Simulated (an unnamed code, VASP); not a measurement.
# TiO2 in VASP and in the unnamed code

```
Ti O
1.0
     2.67012   -2.67019   -0.01992
     2.67012    2.67019   -0.01992
    -2.63390    0.00000    4.85686
Ti O
2 4
Cartesian
  2.0116 2.0026 1.1943
  0.6947 -2.0026 3.6227
  -0.6427 -0.6675 3.3183
  3.3490 0.6675 1.4987
  2.0321 -0.6675 3.9272
  0.6743 0.6675 0.8898
```

Alike in both runs: task single point; functional PBE; k mesh 6 × 6 × 6; occupations gaussian, width 0.05 eV; no spin polarisation; Hubbard terms Ti d U = 4.0 eV.

|  | VASP | unnamed code |
| --- | --- | --- |
| version | VASP 6.6.1 | unnamed code |
| potentials or method | VASP PAW PBE potentials, release 64 (Ti_sv, O) | scalar-relativistic, plane waves, PAW |
| plane-wave cutoff (eV) | 520 | 520 |
| valence electrons in the cell | 48 | 48 |

The unnamed code gave:

- gap on the k mesh at the Fermi level (eV): 2.24
- least direct gap on the mesh (eV): 2.86
- pressure (GPa): 2.9
- traceless stress, the component that is largest in VASP (GPa): -11.21
- rms of the force components (eV/Å): 0.597

Task: Estimate VASP's values.

Result: gap on the k mesh at the Fermi level (eV): 2.31; least direct gap on the mesh (eV): 2.94; pressure (GPa): 7.4; traceless stress, the component that is largest in VASP (GPa): -13.24; rms of the force components (eV/Å): 0.555.

The programs project onto different local orbitals, so the same U acts differently, and such runs can settle in different states. Atom by atom the forces differ by 0.043 eV/Å (rms over components).

How long it took:

|  | VASP | unnamed code |
| --- | --- | --- |
| wall time | not given | 7.6 s |
| run on | 1 core | 4 threads |
| processor | Intel Xeon 6975P-C (Granite Rapids) | Arm Neoverse N1 |
| launch command | `mpirun -np 1 vasp_std > vasp.out` | `dft run input.yaml --threads 4 --pin off --max-ram 8192MiB --backend cpu --events-out ev --progress --plain --runs-dir out` |

Each time is that of a single run on a shared host, so it is rough. A run may also have computed things that aren't shown. The unnamed code was a development build. These times show the scale of the cost.
